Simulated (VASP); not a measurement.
# NiC: single point with PBE

NiC:

```
CELL_PARAMETERS angstrom
4.71117 0.00000 0.00000
0.00000 4.71117 0.00000
0.00000 0.00000 2.35559
ATOMIC_POSITIONS crystal
Ni 0.00420 0.99141 0.01722
Ni 0.99627 0.49682 0.02231
Ni 0.49031 0.99290 0.01706
Ni 0.50694 0.50961 0.02631
C 0.24682 0.25639 0.51055
C 0.26000 0.75937 0.52647
C 0.75898 0.24235 0.51086
C 0.74173 0.75075 0.52945
```

```
Program             : VASP 6.6.1
Task                : single point
Functional          : PBE
Potentials or basis : VASP PAW PBE potentials, release 64 (Ni, C)
Cutoff              : 600 eV
k mesh              : 1 × 1 × 1
Occupations         : fermi-dirac, width 0.1 eV
Spin                : collinear spin, antiferromagnetic start
Starting moments    : [2.0, -2.0, -2.0, 2.0, 0.0, 0.0, 0.0, 0.0] μB
```

```yaml
Pressure: 85.4 GPa
Largest_force: 4.117 eV/Å
Band_gap_on_the_k_mesh: 0.23 eV
Net_moment: 0.00 μB per cell
Valence_electrons_inside_the_program's_atomic_spheres: Ni 10.29, 10.25, 10.32, 10.27; C 2.30, 2.31, 2.29
```

Forces in eV/Å, atoms in the order of the input:
```
Ni   2.070 -2.739 -0.425
Ni  -1.305  0.659  0.029
Ni  -2.566 -2.083 -0.165
Ni   1.674  3.727  0.507
C   -0.143 -0.027  0.348
C   -0.339  0.137 -0.262
C    0.092  0.525  0.278
C    0.517 -0.199 -0.310
```

Stress tensor (GPa, compression positive):
```
117.29  -2.13   0.15
 -2.13 116.37  -0.82
  0.15  -0.82  22.43
```

Levels at points of the mesh, in eV from the valence-band top:
Spin up:
| k point | band 24 | band 25 | band 26 | band 27 | band 28 | band 29 | band 30 | band 31 | band 32 | band 33 |
| --- | --- | --- | --- | --- | --- | --- | --- | --- | --- | --- |
| (0.00, 0.00, 0.00) | -0.77 | -0.65 | -0.19 | -0.06 | 0.00 | 0.23 | 0.32 | 0.84 | 2.50 | 4.63 |
Spin down:
| k point | band 26 | band 27 | band 28 | band 29 | band 30 | band 31 |
| --- | --- | --- | --- | --- | --- | --- |
| (0.00, 0.00, 0.00) | -0.19 | -0.06 | -0.01 | 0.24 | 0.32 | 0.84 |

Wall time 100 s on 1 thread of Intel Xeon 8259CL, with other jobs on the host, peak memory 0.2 GiB.

Caveat: the k points lie up to 2.67 Å⁻¹ apart; the starting moments collapsed, and a magnetic state may lie lower; forces of over 1 eV/Å act on the atoms, so gaps and moduli don't describe the material at rest. A k mesh can miss the band edges.
